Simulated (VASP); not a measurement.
Set up this calculation in VASP 6.6.1, as the native input.

```
Task                   : electric field gradients
Functional             : r2SCAN
Potentials or basis    : VASP PAW PBE potentials, release 64 (K_sv, Ta_pv, O)
Cutoff                 : 580 eV
k mesh                 : 6 × 6 × 6
Occupations            : fermi-dirac, width 0.02 eV
Spin                   : no spin polarisation
Dipole correction      : no
Further INCAR settings : ALGO = Normal; EDIFF = 1e-08; NBANDS = 27
```

The system is KTaO3.

```xyz
5
Lattice="3.9883 0.0000 0.0000 0.0000 3.9883 0.0000 0.0000 0.0000 3.9883" Properties=species:S:1:pos:R:3 pbc="T T T"
K     1.9942    1.9942    1.9942
Ta    0.0000    0.0000    0.0000
O     1.9942    0.0000    0.0000
O     0.0000    1.9942    0.0000
O     0.0000    0.0000    1.9942
```

These files were run (other wordings do the same):

POSCAR

```
KTaO3
1.0
    3.9883000000      0.0000000000      0.0000000000
    0.0000000000      3.9883000000      0.0000000000
    0.0000000000      0.0000000000      3.9883000000
K Ta O
1 1 3
Direct
    0.5000000000      0.5000000000      0.5000000000
    0.0000000000      0.0000000000      0.0000000000
    0.5000000000      0.0000000000      0.0000000000
    0.0000000000      0.5000000000      0.0000000000
    0.0000000000      0.0000000000      0.5000000000
```

INCAR.step1

```
ALGO = Normal
EDIFF = 1E-5
ENCUT = 580
GGA = PE
GGA_COMPAT = False
ISMEAR = -1
LASPH = True
LCHARG = False
LREAL = False
LWAVE = True
NBANDS = 27
NELM = 120
PREC = Accurate
SIGMA = 0.02
```

INCAR.step2

```
ALGO = Normal
EDIFF = 1E-8
ENCUT = 580
GGA_COMPAT = False
ISIF = 2
ISMEAR = -1
ISTART = 1
LASPH = True
LCHARG = False
LEFG = True
LMIXTAU = True
LREAL = False
LWAVE = False
METAGGA = R2SCAN
NBANDS = 27
NELM = 120
PREC = Accurate
SIGMA = 0.02
```

KPOINTS

```
k-points
0
Gamma
  6 6 6
```

Potentials or basis: VASP PAW PBE potentials, release 64 (K_sv, Ta_pv, O).

Run with:

```console
$ cat potpaw_PBE.64/K_sv/POTCAR potpaw_PBE.64/Ta_pv/POTCAR potpaw_PBE.64/O/POTCAR > POTCAR
$ cp INCAR.step1 INCAR
$ mpirun -np 1 vasp_std > vasp.out
$ cp INCAR.step2 INCAR
$ mpirun -np 1 vasp_std > vasp.out
```

It gave:

The pressure is 1.1 GPa, the band gap on the k mesh is 2.60 eV (least direct gap 3.25 eV) and the largest electric field gradient by atom is K -0.0; Ta -0.0; O +23.4 V/Å².

Caveat: without QUAD_EFG the Cq values of the log hold for a quadrupole moment of 1 mb, not for the nuclei; the PAW data sets were made with another functional, which shifts forces and pressure a little; spin-orbit coupling is left out, which moves the levels of the heavy elements.

Wall time 4.2 min on 1 thread of Intel Xeon 8259CL, with other jobs on the host, peak memory 0.21 GiB.
